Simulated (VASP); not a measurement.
# Ni (Fm-3m) in VASP: a series of runs, part 2 of 2

VASP 6.6.1. Earlier steps stand in the parts before.

**3. Single point, revPBE+D4, collinear spin, ferromagnetic start**

This run uses another cell than the first one, of 10.06 Å³/atom.

Contents of INCAR:

```
PREC     = Accurate       # precision mode
ENCUT    = 600            # plane-wave cutoff, eV
EDIFF    = 1E-6           # SCF threshold, eV
ISMEAR   = 1              # smearing method
SIGMA    = 0.2            # smearing width, eV
LREAL    = False          # projectors in reciprocal space
LASPH    = True           # aspherical terms in the spheres
NELM     = 200            # most SCF steps
ALGO     = Normal         # electronic algorithm
ISIF     = 2              # what is computed and relaxed
LWAVE    = False          # write WAVECAR
LCHARG   = False          # write CHGCAR
ISPIN    = 2              # spin polarisation
MAGMOM   = 1              # initial moments
LORBIT   = 11             # projections on sites
LMAXMIX  = 4              # l up to which the mixer works
GGA      = RE             # functional
IVDW     = 13             # dispersion correction
NBANDS   = 15             # bands
GGA_COMPAT= False
```

Contents of KPOINTS:

```
Automatic mesh
0
Gamma
  14 14 14
```

Contents of POSCAR:

```
Ni
1.0
    0.0000000000      1.7136382935      1.7136382935
    1.7136382935      0.0000000000      1.7136382935
    1.7136382935      1.7136382935      0.0000000000
Ni
1
Direct
    0.0000000000      0.0000000000      0.0000000000
```

Potentials or basis: VASP PAW PBE potentials, release 64 (Ni).

Command:

```console
cat potpaw_PBE.64/Ni/POTCAR > POTCAR
mpirun -np 1 vasp_std > vasp.out
```

OUTCAR:

```text
PREC = Accurate
   ENCUT = 600
   EDIFF = 1E-6
   ISMEAR = 1
   LREAL = False
   LASPH = True
   NELM = 200
   ISIF = 2
   ISPIN = 2
   LORBIT = 11
   GGA = RE
   IVDW = 13

 ion  position               nearest neighbor table
   1  0.000  0.000  0.000-

  LATTYP: Found a face centered cubic cell.
 ALAT       =     3.4272765870

  Lattice vectors:

 A1 = (   0.0000000000,   1.7136382935,   1.7136382935)
 A2 = (   1.7136382935,   0.0000000000,   1.7136382935)
 A3 = (   1.7136382935,   1.7136382935,   0.0000000000)

Analysis of symmetry for initial positions (statically):
=====================================================================
 Subroutine PRICEL returns:
 Original cell was already a primitive cell.

 Routine SETGRP: Setting up the symmetry group for a
 face centered cubic supercell.

 Subroutine GETGRP returns: Found 48 space group operations
 (whereof 48 operations were pure point group operations)
 out of a pool of 48 trial point group operations.

The static configuration has the point symmetry O_h .

Analysis of symmetry for dynamics (positions and initial velocities):
=====================================================================
 Subroutine PRICEL returns:
 Original cell was already a primitive cell.

 Routine SETGRP: Setting up the symmetry group for a
 face centered cubic supercell.

 Subroutine GETGRP returns: Found 48 space group operations
 (whereof 48 operations were pure point group operations)
 out of a pool of 48 trial point group operations.

The dynamic configuration has the point symmetry O_h .

Analysis of structural, dynamic, and magnetic symmetry:
=====================================================================
 Subroutine PRICEL returns:
 Original cell was already a primitive cell.

 Routine SETGRP: Setting up the symmetry group for a
 face centered cubic supercell.

 Subroutine GETGRP returns: Found 48 space group operations
 (whereof 48 operations were pure point group operations)
 out of a pool of 48 trial point group operations.

The overall configuration has the point symmetry O_h .

[... 163 lines left out ...]
      7      34.9906      0.00000
      8      39.5164      0.00000
      9      39.5164      0.00000
     10      39.5164      0.00000
     11      42.7545      0.00000
     12      42.7545      0.00000
     13      42.7545      0.00000
     14      45.4179      0.00000
[... 403 lines left out ...]
      4       8.5805      1.00000
      5       9.2859      1.00000
      6       9.7034      1.00000
      7      27.0268      0.00000
      8      32.8541      0.00000
      9      33.2028      0.00000
     10      36.3740      0.00000
     11      41.9713      0.00000
     12      45.5871      0.00000
     13      47.6618      0.00000
     14      50.0127      0.00000
     15      55.0487      0.00000

 [... further k-points ...]

 spin component 2

 k-point     1 :       0.0000    0.0000    0.0000
  band No.  band energies     occupation
      1       1.0254      1.00000
      2       8.7157      1.00000
      3       8.7158      1.00000
      4       8.7158      1.00000
      5       9.8556      1.00000
      6       9.8556      1.00000
      7      34.8137      0.00000
      8      39.4625      0.00000
      9      39.4625      0.00000
     10      39.4625      0.00000
     11      42.8221      0.00000
     12      42.8221      0.00000
     13      42.8221      0.00000
     14      45.2910      0.00000
[... 403 lines left out ...]
      4       9.2399      1.00000
      5       9.9010      1.00000
      6      10.2922      1.02032
      7      27.1211      0.00000
      8      32.9085      0.00000
      9      33.1465      0.00000
     10      36.4005      0.00000
     11      42.0788      0.00000
     12      45.5305      0.00000
     13      47.6068      0.00000
     14      50.0040      0.00000
     15      55.1088      0.00000

 [... further k-points ...]

------------------------ aborting loop because EDIFF is reached ----------------------------------------

  DFT-D4 for vdW energy calculation

  Edisp (eV):   -0.84995

  FORCE on cell =-STRESS in cart. coord.  units (eV):
  Direction    XX          YY          ZZ          XY          YZ          ZX
  --------------------------------------------------------------------------------------
  -------------------------------------------------------------------------------------
  Total       0.61564     0.61564     0.61564     0.00000     0.00000    -0.00000
  in kB      98.00618    98.00618    98.00618     0.00000     0.00000    -0.00000
  external pressure =       98.01 kB  Pullay stress =        0.00 kB

 VOLUME and BASIS-vectors are now :
 -----------------------------------------------------------------------------
  energy-cutoff  :      600.00
  volume of cell :       10.06
      direct lattice vectors                 reciprocal lattice vectors
     0.000000000  1.713638294  1.713638294    -0.291776860  0.291776860  0.291776860
     1.713638294  0.000000000  1.713638294     0.291776860 -0.291776860  0.291776860
     1.713638294  1.713638294  0.000000000     0.291776860  0.291776860 -0.291776860

 POSITION                                       TOTAL-FORCE (eV/Angst)
 -----------------------------------------------------------------------------------
      0.00000      0.00000      0.00000         0.000000      0.000000      0.000000
 -----------------------------------------------------------------------------------
    total drift:                                0.000000      0.000000      0.000000

  FREE ENERGIE OF THE ION-ELECTRON SYSTEM (eV)
  ---------------------------------------------------
  free  energy   TOTEN  =        -5.8404742027 eV

  energy  without entropy=       -5.8380511705  energy(sigma->0) =       -5.83966653

 total charge

# of ion       s       p       d       tot
------------------------------------------
    1        0.530   0.570   8.355   9.456

 magnetization (x)

# of ion       s       p       d       tot
------------------------------------------
    1       -0.009  -0.028   0.599   0.561
```

OSZICAR:

```text
N       E                     dE             d eps       ncg     rms          rms(c)
DAV:   1     0.374450228694E+02    0.37445E+02   -0.47375E+03  6606   0.983E+02
DAV:   2    -0.432160369570E+01   -0.41767E+02   -0.38768E+02  6940   0.179E+02
DAV:   3    -0.592245126702E+01   -0.16008E+01   -0.15891E+01  7619   0.337E+01
DAV:   4    -0.593092039379E+01   -0.84691E-02   -0.84675E-02  7803   0.237E+00
DAV:   5    -0.593099579060E+01   -0.75397E-04   -0.75396E-04  7765   0.204E-01    0.106E+01
DAV:   6    -0.522750943607E+01    0.70349E+00   -0.10792E+01  8995   0.374E+01    0.539E+00
DAV:   7    -0.500863296107E+01    0.21888E+00   -0.16053E+00  7926   0.130E+01    0.219E+00
DAV:   8    -0.499268596595E+01    0.15947E-01   -0.20289E-02  8451   0.954E-01    0.985E-01
DAV:   9    -0.499094813349E+01    0.17378E-02   -0.94611E-04  9943   0.183E-01    0.272E-01
DAV:  10    -0.499051665550E+01    0.43148E-03   -0.74658E-04  9385   0.158E-01    0.457E-02
DAV:  11    -0.499052251258E+01   -0.58571E-05   -0.91378E-06  6971   0.248E-02    0.195E-02
DAV:  12    -0.499052306468E+01   -0.55210E-06   -0.20332E-06  7800   0.989E-03
   1 F= -.58404742E+01 E0= -.58396665E+01  d E =-.242303E-02  mag=     0.5552
```

stdout:

```text
POSCAR found type information on POSCAR Ni
 POSCAR found :  1 types and       1 ions
 scaLAPACK will be used
 -----------------------------------------------------------------------------
|                                                                             |
|                                                                             |
|     You enforced a specific xc type in the INCAR file but a different       |
|     I HOPE YOU KNOW WHAT YOU ARE DOING!                                     |
|                                                                             |
 -----------------------------------------------------------------------------

 LDA part: xc-table for (Slater+PW92), standard interpolation
 POSCAR, INCAR and KPOINTS ok, starting setup
 FFT: planning ... GRIDC
 FFT: planning ... GRID_SOFT
 FFT: planning ... GRID
 WAVECAR not read
 entering main loop
```

Wall time 33 s (1 thread of Intel Xeon 8481C, shared host); peak memory 0.15 GiB.

What came out:

```
Free energy                                           : -5.8405 eV
Pressure                                              : 9.8 GPa
Net moment                                            : 0.56 μB per cell
Site moments                                          : Ni +0.56 μB
Valence electrons inside the program's atomic spheres : Ni 9.46
Dispersion energy per atom                            : -0.850 eV
```

Caveat: the cell stands under pressure; the PAW data sets were made with another functional, which shifts forces and pressure a little.

**4. Single point, revPBE+D4, collinear spin, ferromagnetic start**

This run uses another cell than the first one, of 11.38 Å³/atom.

Contents of INCAR:

```
SYSTEM = Ni
ALGO = Normal ; EDIFF = 1E-6
ENCUT = 600 ; GGA = RE
GGA_COMPAT = .False. ; ISIF = 2
ISMEAR = 1 ; ISPIN = 2
IVDW = 13 ; LASPH = .True.
LCHARG = .False. ; LMAXMIX = 4
LORBIT = 11 ; LREAL = .False.
LWAVE = .False. ; MAGMOM = 1
NBANDS = 15 ; NELM = 200
PREC = Accurate ; SIGMA = 0.2
```

Contents of KPOINTS:

```
k-points
0
Gamma
  14 14 14
  0 0 0
```

Contents of POSCAR:

```
Ni
1.0
    0.0000000000      1.7851210142      1.7851210142
    1.7851210142      0.0000000000      1.7851210142
    1.7851210142      1.7851210142      0.0000000000
Ni
1
Direct
    0.0000000000      0.0000000000      0.0000000000
```

Command:

```console
cat potpaw_PBE.64/Ni/POTCAR > POTCAR
mpirun -np 1 vasp_std > vasp.out
```

It took 39 s on 1 thread of Intel Xeon 8481C, shared host; peak memory 0.15 GiB.

Results (log left out):

| Item | Value |
| --- | --- |
| Free energy | -5.8100 eV |
| Pressure | -14.2 GPa |
| Net moment | 0.64 μB per cell |
| Site moments | Ni +0.66 μB |
| Valence electrons inside the program's atomic spheres | Ni 9.23 |
| Dispersion energy per atom | -0.754 eV |

Levels at points of the mesh, in eV from the Fermi level:
Spin up:
```csv
k point,band 2,band 3,band 4,band 5,band 6,band 7,band 8,band 9
"(0.00, 0.00, 0.00)",-2.35,-2.35,-2.35,-1.24,-1.24,23.32,26.88,26.88
"(0.50, 0.00, 0.00)",-2.32,-2.32,-0.64,-0.64,-0.21,5.35,21.82,23.95
"(0.50, 0.50, 0.00)",-3.99,-0.58,-0.53,-0.53,2.44,8.83,14.44,14.44
```
Spin down:
```
           k point  band 1  band 2  band 3  band 4  band 5  band 6  band 7  band 8  band 9  band 10
(0.00, 0.00, 0.00)   -8.76   -1.56   -1.56   -1.56   -0.64   -0.64   23.10   26.84   26.84    26.84
(0.50, 0.00, 0.00)   -4.16   -1.68   -1.68   -0.30    0.15    0.15    5.78   21.64   24.01    24.01
(0.50, 0.50, 0.00)   -4.05   -3.34    0.05    0.38    0.38    2.36    9.06   14.42   14.42    19.29
```

Caveat: the cell stands under tension; the PAW data sets were made with another functional, which shifts forces and pressure a little.

**5. Overview**

```tsv
cell	gap on the mesh (eV)	pressure (GPa)	moment (μB)
a = 2.557 Å, angles 60.0°, 1 atom	none	-18.3	0.68
a = 2.423 Å, angles 60.0°, 1 atom	none	9.8	0.56
a = 2.525 Å, angles 60.0°, 1 atom	none	-14.2	0.64
```

Alike in all rows: task single point; level revPBE+D4; potentials or basis VASP PAW PBE potentials, release 64 (Ni); spin collinear, ferromagnetic start; k mesh 14 × 14 × 14; cutoff (eV) 600; smearing methfessel-paxton 0.2 eV.

Caveats: the PAW data sets were made with another functional, which shifts forces and pressure a little; the cell stands under tension (at least some runs); the cell stands under pressure (at least some runs).

Absolute energies hang on the potentials; compare differences alone.
